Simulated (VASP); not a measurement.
The system is MgI2.

```
Mg I
1.0
     4.27031    0.00000    0.00000
    -2.13516    3.69820    0.00000
     0.00000    0.00000    7.31183
Mg I
1 2
Direct
  0.00000 0.00000 0.00000
  0.33333 0.66667 0.23228
  0.66667 0.33333 0.76772
```

- Program: VASP 6.6.1
- Task: relaxation of the atoms
- Functional: r2SCAN
- Potentials or basis: VASP PAW PBE potentials, release 64 (Mg, I)
- Cutoff: 580 eV
- k mesh: 12 × 12 × 4
- Occupations: fermi-dirac, width 0.02 eV
- Spin: no spin polarisation

At the start: pressure -1.6 GPa; volume 38.49 Å³/atom.

How do energy, volume and symmetry change on relaxing?

Over 4 steps the energy falls by 6.0 meV/atom at a fixed cell; space group P-3m1 (No. 164, to 0.1 Å) before and after.

Step by step:
```tsv
step	energy change (eV)	largest force (eV/Å)	pressure (GPa)
1	0.0000	0.2905	-1.62
2	-0.0072	0.2258	-1.45
3	-0.0178	0.0231	-0.90
4	-0.0179	0.0007	-0.84
```

Final structure:
```xyz
3
Lattice="4.2703 0.0000 0.0000 -2.1352 3.6982 0.0000 0.0000 0.0000 7.3118" Properties=species:S:1:pos:R:3 pbc="T T T"
Mg    0.0000    0.0000    0.0000
I     0.0000    2.4655    1.6375
I     2.1352    1.2327    5.6743
```

Caveat: the PAW data sets were made with another functional, which shifts forces and pressure a little.

The r2SCAN relaxation behind this (3 atoms in its input) needed 10 min (wall time) on 4 MPI ranks of Intel Xeon Platinum 8259CL (Skylake/Cascade Lake). Launch command: `mpirun -np 4 vasp_std > vasp.out`. The host was shared with other jobs.
